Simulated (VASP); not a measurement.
A run of VASP 6.6.1 is set up as follows.

The input INCAR:

```
ALGO = Normal
EDIFF = 1E-6
ENCUT = 520
GGA = PS
ISIF = 2
ISMEAR = -1
LASPH = T
LCHARG = F
LREAL = F
LWAVE = F
NBANDS = 24
NELM = 80
PREC = Accurate
SIGMA = 0.08
```

KPOINTS

```
k-points
0
Gamma
  10 10 10
```

The input POSCAR:

```
TePt
1.0
    1.9928727618      1.1505856255      6.6717816031
   -1.9928727618      1.1505856255      6.6717816031
    0.0000000000     -2.3011712510      6.6717816031
Te Pt
2 2
Direct
    0.5972025280      0.5972025280      0.5972025280
    0.4027974720      0.4027974720      0.4027974720
    0.8694960363      0.8694960363      0.8694960363
    0.1305039637      0.1305039637      0.1305039637
```

Potentials or basis: VASP PAW PBE potentials, release 64 (Te, Pt).

Command:

```console
$ cat potpaw_PBE.64/Te/POTCAR potpaw_PBE.64/Pt/POTCAR > POTCAR
$ mpirun -np 1 vasp_std > vasp.out
```

Predict the pressure.

-1.5 GPa.

Predict the band gap on the k mesh.

zero (bands 16 and 17 overlap by 2.40 eV).

Estimate the largest force.

0.008 eV/Å.

Stress tensor (GPa, compression positive):
```
-1.79  0.00  0.00
 0.00 -1.79  0.00
 0.00  0.00 -1.05
```

Caveat: the PAW data sets were made with another functional, which shifts forces and pressure a little; spin-orbit coupling is left out, which moves the levels of the heavy elements.

Time and hardware: the PBEsol single point behind this (4 atoms in its input) took 10 min on one MPI rank of Intel Xeon Platinum 8488C (Sapphire Rapids). The host was shared with other jobs.
